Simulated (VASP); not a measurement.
# MgF2 (I4mm) in VASP: single point with PBE

Aim: the single point of MgF2 with PBE.

Everything below comes from runs of VASP 6.6.1. Logs are shortened: lines on timing, memory, paths and dates and some standing lists are left out, and cuts for length are marked.

### Step 1. The cell of the first run

Symmetry: I4mm, No. 107, tetragonal system. The conventional cell has a = 3.539 Å, b = 3.539 Å, c = 5.013 Å, α = 90.00°, β = 90.00°, γ = 90.00°. Mg (site symmetry 4mm) has 8 F at 2.15 to 2.18 Å within 2.9 Å. F (site symmetry 2mm) has 4 Mg at 2.15 to 2.18 Å and 6 F at 2.50 to 2.51 Å within 2.9 Å.

The cell was generated, and may not be a known phase.

### Step 2. Single point, PBE

File INCAR:

```
SYSTEM = MgF2
ALGO = Normal
EDIFF = 1E-6
ENCUT = 840
GGA = PE
GGA_COMPAT = .False.
ISIF = 2
ISMEAR = 0
LASPH = .True.
LCHARG = .True.
LELF = .True.
LREAL = .False.
LVHAR = .True.
LWAVE = .False.
NBANDS = 19
NELM = 120
PREC = Accurate
SIGMA = 0.15
```

File KPOINTS:

```
k-points
0
Gamma
  5 5 5
  0 0 0
```

File POSCAR:

```
MgF2
1.0
   -1.7697383006      1.7697383006      2.5063752223
    1.7697383006     -1.7697383006      2.5063752223
    1.7697383006      1.7697383006     -2.5063752223
Mg F
1 2
Direct
    0.2369626482      0.2369626482      0.0000000000
    0.9819867159      0.4819867159      0.5000000000
    0.4819867159      0.9819867159      0.5000000000
```

Potentials or basis: VASP PAW PBE potentials, release 64 (Mg_sv, F).

On the command line:

```
> cat potpaw_PBE.64/Mg_sv/POTCAR potpaw_PBE.64/F/POTCAR > POTCAR
> mpirun -np 1 vasp_std > vasp.out
```

OUTCAR:

```text
SYSTEM = MgF2
   EDIFF = 1E-6
   ENCUT = 840
   GGA = PE
   ISIF = 2
   ISMEAR = 0
   LASPH = .True.
   LREAL = .False.
   NELM = 120
   PREC = Accurate

 ion  position               nearest neighbor table
   1  0.237  0.237  0.000-
   2  0.982  0.482  0.500-
   3  0.482  0.982  0.500-

  LATTYP: Found a body centered tetragonal cell.
 ALAT       =     3.5394766012
 C/A-ratio  =     1.4162405941

  Lattice vectors:

 A1 = (  -1.7697383006,   1.7697383006,   2.5063752223)
 A2 = (   1.7697383006,  -1.7697383006,   2.5063752223)
 A3 = (   1.7697383006,   1.7697383006,  -2.5063752223)

Analysis of symmetry for initial positions (statically):
=====================================================================
 Subroutine PRICEL returns:
 Original cell was already a primitive cell.

 Routine SETGRP: Setting up the symmetry group for a
 body centered tetragonal supercell.

 Subroutine GETGRP returns: Found  8 space group operations
 (whereof  8 operations were pure point group operations)
 out of a pool of 16 trial point group operations.

The static configuration has the point symmetry C_4v.

Analysis of symmetry for dynamics (positions and initial velocities):
=====================================================================
 Subroutine PRICEL returns:
 Original cell was already a primitive cell.

 Routine SETGRP: Setting up the symmetry group for a
 body centered tetragonal supercell.

 Subroutine GETGRP returns: Found  8 space group operations
 (whereof  8 operations were pure point group operations)
 out of a pool of 16 trial point group operations.

The dynamic configuration has the point symmetry C_4v.

 Subroutine INISYM returns: Found  8 space group operations
 (whereof  8 operations are pure point group operations),
 and found     1 'primitive' translations

----------------------------------------------------------------------------------------

                                     Primitive cell

  volume of cell :      31.3996

  direct lattice vectors                    reciprocal lattice vectors
    -1.769738301  1.769738301  2.506375222     0.000000000  0.282527648  0.199491279
[... 75 lines left out ...]
   ISPIN  =      1    spin polarized calculation?
   LNONCOLLINEAR =      F non collinear calculations
   LSORBIT =      F    spin-orbit coupling
   LASPH  =      T    aspherical Exc in radial PAW
   ENCUT  =  840.0 eV  61.74 Ry    7.86 a.u.   8.37  8.37  8.37*2*pi/ulx,y,z
   NELM   =    120;   NELMIN=  2; NELMDL= -5     # of ELM steps
   EDIFF  = 0.1E-05   stopping-criterion for ELM
   LREAL  =      F    real-space projection
   EDIFFG = 0.1E-04   stopping-criterion for IOM
   NSW    =      0    number of steps for IOM
   IBRION =     -1    ionic relax: 0-MD 1-quasi-New 2-CG
   NFREE  =      0    steps in history (QN), initial steepest desc. (CG)
   ISIF   =      2    stress and relaxation
   ISYM   =      2    0-nonsym 1-usesym 2-fastsym
   POTIM  = 0.5000    time-step for ionic-motion
   TEBEG  =    0.0;   TEEND  =   0.0 temperature during run
   PSTRESS=    0.0 pullay stress
   NELECT =      24.0000    total number of electrons
   NUPDOWN=      -1.0000    fix difference up-down
   EMIN   =  10.00;   EMAX   =-10.00  energy-range for DOS
   EFERMI =   0.00;   METHOD = LEGACY
   ISMEAR =     0;   SIGMA  =   0.15  broadening in eV -4-tet -1-fermi 0-gaus
   EFERMI_NEDOS =   21; number of points for ismear=-14 and -15
   IALGO  =     38    algorithm
   IMIX   =      4    mixing-type and parameters
     AMIX     =   0.40;   BMIX     =  1.00
     AMIX_MAG =   1.60;   BMIX_MAG =  1.00
  volume/ion in A,a.u.               =      10.47        70.63
  Fermi-wavevector in a.u.,A,eV,Ry     =   1.496823  2.828586 30.483579  2.240480
  Thomas-Fermi vector in A             =   2.608790
   LORBIT       =      0    0 simple, 1 ext, 2 COOP (PROOUT), +10 PAW based schemes
   GGA     = PE    functional components
   LHFCALC =     F    Hartree Fock is set to
   AEXX    =    0.0000 exact exchange contribution
   IVDW    =     0    specifies the selected vdW correction
   LEPSILON=     F    determine dielectric tensor
   LRPA    =     F    only Hartree local field effects (RPA)
 non-spin polarized calculation
 Gauss-broadening in eV      SIGMA  =   0.15
  energy-cutoff  :      840.00
  volume of cell :       31.40
 maximum number of plane-waves:      1791
 NGX is ok and might be reduce to    36
   NGX = 17   NGY = 17   NGZ = 17

 number of electron      24.0000005 magnetization

 Free energy of the ion-electron system (eV)
  ---------------------------------------------------
  ext. energy  EPLUGINS =         0.00000000
  ---------------------------------------------------
  free energy    TOTEN  =       -15.27936215 eV

  energy without entropy =      -15.27936215  energy(sigma->0) =      -15.27936215

 E-fermi :   0.4609     XC(G=0): -10.1840

 val. band max:       -0.3743545636   @ k =   0.4000   0.4000  -0.0000
 cond. band min:       5.8212817951   @ k =   0.0000   0.0000   0.0000
 fundamental gap:      6.1956363587
 Fermi energy:         0.4608872194

 k-point     1 :       0.0000    0.0000    0.0000
  band No.  band energies     occupation
      1     -72.2224      2.00000
      2     -38.9748      2.00000
      3     -38.9748      2.00000
      4     -38.9747      2.00000
      5     -21.5056      2.00000
      6     -19.7555      2.00000
[... 373 lines left out ...]
      6     -20.2192      2.00000
[... 11 lines left out ...]
     18      19.3059      0.00000
     19      21.7710      0.00000

------------------------ aborting loop because EDIFF is reached ----------------------------------------

  FORCE on cell =-STRESS in cart. coord.  units (eV):
  Direction    XX          YY          ZZ          XY          YZ          ZX
  --------------------------------------------------------------------------------------
  -------------------------------------------------------------------------------------
  Total       -0.0900841     -0.0900841     -0.1580313      0.0000000      0.0000000      0.0000000
  in kB       -4.5965795     -4.5965795     -8.0636097      0.0000000      0.0000000      0.0000000
  external PRESSURE =      -5.7522562 kB  Pullay stress =       0.0000000 kB

 VOLUME and BASIS-vectors are now :
 -----------------------------------------------------------------------------
  energy-cutoff  :      840.00
  volume of cell :       31.40
      direct lattice vectors                 reciprocal lattice vectors
    -1.769738301  1.769738301  2.506375222     0.000000000  0.282527648  0.199491279
     1.769738301 -1.769738301  2.506375222     0.282527648  0.000000000  0.199491279
     1.769738301  1.769738301 -2.506375222     0.282527648  0.282527648  0.000000000

 POSITION                                       TOTAL-FORCE (eV/Angst)
 -----------------------------------------------------------------------------------
      0.00000      0.00000      1.18783         0.000000      0.000000     -0.071185
     -0.00000      1.76974      2.41608         0.000000     -0.000000      0.035593
      1.76974     -0.00000      2.41608        -0.000000      0.000000      0.035593
 -----------------------------------------------------------------------------------
    total drift:                               -0.000000     -0.000000     -0.000426

  FREE ENERGIE OF THE ION-ELECTRON SYSTEM (eV)
  ---------------------------------------------------
  free  energy   TOTEN  =       -15.2793621465 eV

  energy  without entropy=      -15.2793621465  energy(sigma->0) =      -15.27936215
```

OSZICAR:

```text
N       E                     dE             d eps       ncg     rms          rms(c)
DAV:   1     0.280352881797E+03    0.28035E+03   -0.20332E+04   684   0.198E+03
DAV:   2     0.288412522239E+01   -0.27747E+03   -0.26937E+03   722   0.509E+02
DAV:   3    -0.163875835260E+02   -0.19272E+02   -0.19132E+02  1292   0.108E+02
DAV:   4    -0.166631547384E+02   -0.27557E+00   -0.27537E+00   752   0.111E+01
DAV:   5    -0.166675449828E+02   -0.43902E-02   -0.43901E-02   792   0.103E+00    0.871E+00
DAV:   6    -0.152903000500E+02    0.13772E+01   -0.39178E+00   741   0.153E+01    0.321E+00
DAV:   7    -0.152777972437E+02    0.12503E-01   -0.95019E-02   856   0.272E+00    0.184E+00
DAV:   8    -0.152785787849E+02   -0.78154E-03   -0.38174E-02   842   0.225E+00    0.232E-01
DAV:   9    -0.152791589650E+02   -0.58018E-03   -0.63816E-03   894   0.673E-01    0.142E-01
DAV:  10    -0.152793510889E+02   -0.19212E-03   -0.98861E-04   766   0.291E-01    0.117E-02
DAV:  11    -0.152793620727E+02   -0.10984E-04   -0.26947E-05   870   0.606E-02    0.727E-03
DAV:  12    -0.152793621465E+02   -0.73835E-07   -0.17844E-06   728   0.145E-02
   1 F= -.15279362E+02 E0= -.15279362E+02  d E =-.225366E-15
```

stdout:

```text
POSCAR found type information on POSCAR MgF
 POSCAR found :  2 types and       3 ions
 scaLAPACK will be used
 LDA part: xc-table for (Slater+PW92), standard interpolation
 POSCAR, INCAR and KPOINTS ok, starting setup
 FFT: planning ... GRIDC
 FFT: planning ... GRID_SOFT
 FFT: planning ... GRID
 WAVECAR not read
 entering main loop
```

It took 22 s on 1 thread of AMD EPYC 7R13 (Zen 3), shared host; peak memory 0.17 GiB.

What came out:

```yaml
Free_energy: -15.2794 eV
Pressure: -0.6 GPa
Largest_force: 0.071 eV/Å
Band_gap_on_the_k_mesh: 6.20 eV (least direct gap 6.76 eV)
```

Forces in eV/Å, atoms in the order of the input:
```
Mg   0.000  0.000 -0.071
F    0.000  0.000  0.036
F    0.000  0.000  0.036
```

Levels at points of the mesh, in eV from the valence-band top:
| k point | band 10 | band 11 | band 12 | band 13 | band 14 | band 15 |
| --- | --- | --- | --- | --- | --- | --- |
| (0.00, 0.00, 0.00) | -0.58 | -0.57 | -0.57 | 6.20 | 14.78 | 14.78 |

Caveat: the k points lie up to 0.43 Å⁻¹ apart. A k mesh can miss the band edges.
